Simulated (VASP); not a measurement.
# SnSe (Pnma) in VASP: single point with LDA

Aim: the single point of SnSe with LDA.

Everything below comes from runs of VASP 6.6.1. Logs are shortened: lines on timing, memory, paths and dates and some standing lists are left out, and cuts for length are marked.

**Experimental background.**

From “Linear dichroism of the optical properties of SnS and SnSe van der Waals crystals”, 2024, arxiv:2409.17412, for a bulk crystal of SnSe at 20 K: band gap 0.99 eV (indirect).

The results are compared with them further down.

### Step 1. The cell of the first run

It takes space group Pnma (No. 62, orthorhombic). Conventional cell: a = 11.312 Å, b = 4.113 Å, c = 4.323 Å, α = 90.00°, β = 90.00°, γ = 90.00°. Sn (site symmetry m) has 6 Se at 2.74 to 3.36 Å and 2 Sn at 3.46 Å within 3.6 Å. Se (site symmetry m) has 6 Sn at 2.74 to 3.36 Å within 3.6 Å.

### Step 2. Single point, LDA

File INCAR:

```
PREC = Accurate ; ENCUT = 520
EDIFF = 1E-6 ; ISMEAR = 0
SIGMA = 0.02 ; LREAL = False
LASPH = True ; NELM = 100
ALGO = Normal ; ISIF = 2
LWAVE = False ; LCHARG = True
GGA = CA ; LELF = True
LVHAR = True ; NBANDS = 50
```

File KPOINTS:

```
regular mesh
0
Gamma
  4 10 8
```

File POSCAR:

```
SnSe
1.0
   11.3119783246      0.0000000000      0.0000000000
    0.0000000000      4.1132384303      0.0000000000
    0.0000000000      0.0000000000      4.3231898031
Sn Se
4 4
Direct
    0.1170709896      0.2500000000      0.0967215592
    0.3829290104      0.7500000000      0.5967215592
    0.6170709896      0.2500000000      0.4032784408
    0.8829290104      0.7500000000      0.9032784408
    0.3576216398      0.2500000000      0.0248927390
    0.1423783602      0.7500000000      0.5248927390
    0.8576216398      0.2500000000      0.4751072610
    0.6423783602      0.7500000000      0.9751072610
```

Potentials or basis: VASP PAW LDA potentials, release 64 (Sn_d, Se).

Launch:

```sh
$ cat potpaw_LDA.64/Sn_d/POTCAR potpaw_LDA.64/Se/POTCAR > POTCAR
$ mpirun -np 1 vasp_std > vasp.out
```

OUTCAR:

```text
PREC = Accurate
   ENCUT = 520
   EDIFF = 1E-6
   ISMEAR = 0
   LREAL = False
   LASPH = True
   NELM = 100
   ISIF = 2
   GGA = CA

 ion  position               nearest neighbor table
   1  0.117  0.250  0.097-   5 2.74   6 2.78   6 2.78   6 3.23   6 3.23   4 3.46   4 3.46
   2  0.383  0.750  0.597-   6 2.74   5 2.78   5 2.78   5 3.23   5 3.23   3 3.46   3 3.46
   3  0.617  0.250  0.403-   7 2.74   8 2.78   8 2.78   8 3.23   8 3.23   2 3.46   2 3.46
   4  0.883  0.750  0.903-   8 2.74   7 2.78   7 2.78   7 3.23   7 3.23   1 3.46   1 3.46
   5  0.358  0.250  0.025-   1 2.74   2 2.78   2 2.78   2 3.23   2 3.23
   6  0.142  0.750  0.525-   2 2.74   1 2.78   1 2.78   1 3.23   1 3.23
   7  0.858  0.250  0.475-   3 2.74   4 2.78   4 2.78   4 3.23   4 3.23
   8  0.642  0.750  0.975-   4 2.74   3 2.78   3 2.78   3 3.23   3 3.23

  LATTYP: Found a simple orthorhombic cell.
 ALAT       =     4.1132384303
 B/A-ratio  =     1.0510428404
 C/A-ratio  =     2.7501392191

  Lattice vectors:

 A1 = (   0.0000000000,   4.1132384303,   0.0000000000)
 A2 = (   0.0000000000,   0.0000000000,   4.3231898031)
 A3 = (  11.3119783246,   0.0000000000,   0.0000000000)

Analysis of symmetry for initial positions (statically):
=====================================================================
 Subroutine PRICEL returns:
 Original cell was already a primitive cell.

 Routine SETGRP: Setting up the symmetry group for a
 simple orthorhombic supercell.

 Subroutine GETGRP returns: Found  8 space group operations
 (whereof  2 operations were pure point group operations)
 out of a pool of  8 trial point group operations.

The static configuration has the point symmetry S_2 .
 The point group associated with its full space group is D_2h.

Analysis of symmetry for dynamics (positions and initial velocities):
=====================================================================
 Subroutine PRICEL returns:
 Original cell was already a primitive cell.

 Routine SETGRP: Setting up the symmetry group for a
 simple orthorhombic supercell.

 Subroutine GETGRP returns: Found  8 space group operations
 (whereof  2 operations were pure point group operations)
 out of a pool of  8 trial point group operations.

The dynamic configuration has the point symmetry S_2 .
 The point group associated with its full space group is D_2h.

 Subroutine INISYM returns: Found  8 space group operations
 (whereof  2 operations are pure point group operations),
 and found     1 'primitive' translations

[... 106 lines left out ...]
   EDIFF  = 0.1E-05   stopping-criterion for ELM
   LREAL  =      F    real-space projection
   EDIFFG = 0.1E-04   stopping-criterion for IOM
   NSW    =      0    number of steps for IOM
   IBRION =     -1    ionic relax: 0-MD 1-quasi-New 2-CG
   NFREE  =      0    steps in history (QN), initial steepest desc. (CG)
   ISIF   =      2    stress and relaxation
   ISYM   =      2    0-nonsym 1-usesym 2-fastsym
   POTIM  = 0.5000    time-step for ionic-motion
   TEBEG  =    0.0;   TEEND  =   0.0 temperature during run
   PSTRESS=    0.0 pullay stress
   NELECT =      80.0000    total number of electrons
   NUPDOWN=      -1.0000    fix difference up-down
   EMIN   =  10.00;   EMAX   =-10.00  energy-range for DOS
   EFERMI =   0.00;   METHOD = LEGACY
   ISMEAR =     0;   SIGMA  =   0.02  broadening in eV -4-tet -1-fermi 0-gaus
   EFERMI_NEDOS =   21; number of points for ismear=-14 and -15
   IALGO  =     38    algorithm
   IMIX   =      4    mixing-type and parameters
     AMIX     =   0.40;   BMIX     =  1.00
     AMIX_MAG =   1.60;   BMIX_MAG =  1.00
  volume/ion in A,a.u.               =      25.14       169.68
  Fermi-wavevector in a.u.,A,eV,Ry     =   1.203915  2.275070 19.720446  1.449412
  Thomas-Fermi vector in A             =   2.339655
   LORBIT       =      0    0 simple, 1 ext, 2 COOP (PROOUT), +10 PAW based schemes
   GGA     = CA    functional components
   LHFCALC =     F    Hartree Fock is set to
   AEXX    =    0.0000 exact exchange contribution
   IVDW    =     0    specifies the selected vdW correction
   LEPSILON=     F    determine dielectric tensor
   LRPA    =     F    only Hartree local field effects (RPA)
 non-spin polarized calculation
 Gauss-broadening in eV      SIGMA  =   0.02
  energy-cutoff  :      520.00
  volume of cell :      201.15
 maximum number of plane-waves:      5452
   NGX = 43   NGY = 15   NGZ = 17

 number of electron      79.9999996 magnetization

 Free energy of the ion-electron system (eV)
  ---------------------------------------------------
  ext. energy  EPLUGINS =         0.00000000
  ---------------------------------------------------
  free energy    TOTEN  =       -38.01884586 eV

  energy without entropy =      -38.01884586  energy(sigma->0) =      -38.01884586

 E-fermi :   6.1655     XC(G=0): -10.2648

 val. band max:        6.0292395347   @ k =   0.0000   0.0000   0.3750
 cond. band min:       6.4568818586   @ k =   0.0000   0.0000   0.1250
 fundamental gap:      0.4276423239
 Fermi energy:         6.1655114192

 k-point     1 :       0.0000    0.0000    0.0000
  band No.  band energies     occupation
      1     -15.3049      2.00000
      2     -15.2830      2.00000
      3     -15.2802      2.00000
      4     -15.2750      2.00000
      5     -15.2742      2.00000
      6     -15.2738      2.00000
[... 1261 lines left out ...]
     49      10.6136      0.00000
     50      10.6188      0.00000

 [... further k-points ...]
[... 5 lines left out ...]
  --------------------------------------------------------------------------------------
  -------------------------------------------------------------------------------------
  Total        0.1631933      0.1476134      0.1340058      0.0000000      0.0000000      0.0000000
  in kB        1.2998285      1.1757358      1.0673518      0.0000000      0.0000000      0.0000000
  external PRESSURE =       1.1809720 kB  Pullay stress =       0.0000000 kB

 VOLUME and BASIS-vectors are now :
 -----------------------------------------------------------------------------
  energy-cutoff  :      520.00
  volume of cell :      201.15
      direct lattice vectors                 reciprocal lattice vectors
    11.311978325  0.000000000  0.000000000     0.088401867  0.000000000  0.000000000
     0.000000000  4.113238430  0.000000000     0.000000000  0.243117441  0.000000000
     0.000000000  0.000000000  4.323189803     0.000000000  0.000000000  0.231310686

 POSITION                                       TOTAL-FORCE (eV/Angst)
 -----------------------------------------------------------------------------------
      1.32430      1.02831      0.41815        -0.021723      0.000000     -0.019527
      4.33168      3.08493      2.57974         0.021723     -0.000000     -0.019527
      6.98029      1.02831      1.74345        -0.021723     -0.000000      0.019527
      9.98767      3.08493      3.90504         0.021723      0.000000      0.019527
      4.04541      1.02831      0.10762         0.011592      0.000000      0.015710
      1.61058      3.08493      2.26921        -0.011592     -0.000000      0.015710
      9.70140      1.02831      2.05398         0.011592     -0.000000     -0.015710
      7.26657      3.08493      4.21557        -0.011592     -0.000000     -0.015710
 -----------------------------------------------------------------------------------
    total drift:                               -0.000000      0.000000      0.000000

  FREE ENERGIE OF THE ION-ELECTRON SYSTEM (eV)
  ---------------------------------------------------
  free  energy   TOTEN  =       -38.0188458582 eV

  energy  without entropy=      -38.0188458582  energy(sigma->0) =      -38.01884586
```

OSZICAR:

```text
N       E                     dE             d eps       ncg     rms          rms(c)
DAV:   1     0.878261335982E+03    0.87826E+03   -0.36747E+04  9716   0.211E+03
DAV:   2     0.118266720406E+03   -0.75999E+03   -0.73508E+03  9000   0.604E+02
DAV:   3    -0.277960690551E+02   -0.14606E+03   -0.13885E+03 10596   0.207E+02
DAV:   4    -0.383534138138E+02   -0.10557E+02   -0.10318E+02 10624   0.558E+01
DAV:   5    -0.387318431462E+02   -0.37843E+00   -0.37676E+00 10610   0.112E+01    0.704E+00
DAV:   6    -0.380642392243E+02    0.66760E+00   -0.10928E+00 12410   0.564E+00    0.435E+00
DAV:   7    -0.380303082207E+02    0.33931E-01   -0.52467E-01 12044   0.264E+00    0.132E+00
DAV:   8    -0.380192587046E+02    0.11050E-01   -0.67171E-02 11970   0.161E+00    0.341E-01
DAV:   9    -0.380189130168E+02    0.34569E-03   -0.77682E-03 11062   0.553E-01    0.910E-02
DAV:  10    -0.380188389438E+02    0.74073E-04   -0.69723E-04 13172   0.159E-01    0.438E-02
DAV:  11    -0.380188574200E+02   -0.18476E-04   -0.19468E-04 11554   0.650E-02    0.197E-02
DAV:  12    -0.380188453674E+02    0.12053E-04   -0.41091E-05 11500   0.330E-02    0.590E-03
DAV:  13    -0.380188458582E+02   -0.49086E-06   -0.47450E-06  8424   0.883E-03
   1 F= -.38018846E+02 E0= -.38018846E+02  d E =-.485495E-24
```

stdout:

```text
POSCAR found type information on POSCAR SnSe
 POSCAR found :  2 types and       8 ions
 scaLAPACK will be used
 LDA part: xc-table for (Slater(with rela. corr.)+CA(PZ))
 , standard interpolation
 POSCAR, INCAR and KPOINTS ok, starting setup
 FFT: planning ... GRIDC
 FFT: planning ... GRID_SOFT
 FFT: planning ... GRID
 WAVECAR not read
 entering main loop
```

It took 14 min on 1 thread of Oxide Virtual Turin-like, shared host; peak memory 0.67 GiB.

Results:

- Free energy: -38.0188 eV
- Pressure: 0.1 GPa
- Largest force: 0.029 eV/Å
- Band gap on the k mesh: 0.43 eV (least direct gap 0.46 eV)

Forces in eV/Å, atoms in the order of the input:
```
Sn  -0.022  0.000 -0.020
Sn   0.022  0.000 -0.020
Sn  -0.022  0.000  0.020
Sn   0.022  0.000  0.020
Se   0.012  0.000  0.016
Se  -0.012  0.000  0.016
Se   0.012  0.000 -0.016
Se  -0.012  0.000 -0.016
```

Caveat: semilocal functionals underestimate gaps, and a narrow one can read as zero; spin-orbit coupling is left out, which moves the levels of the heavy elements.

### Step 3. Comparison with measurements

Step 2. Against the measured gap of SnSe, 0.99 eV (indirect; 20 K; “Linear dichroism of the optical properties of SnS and SnSe van der Waals crystals”, 2024, arxiv:2409.17412), the calculated 0.43 eV is off by -0.56 eV. 3 values of this kind are on record (0.89 to 1.07 eV); this one was drawn at random among those near their median. Spin-orbit coupling on Se, Sn is left out. The value is that of LDA on a finite k mesh, which can miss the band edges, without temperature or zero-point motion. Semilocal functionals fall short of measured gaps as a rule.
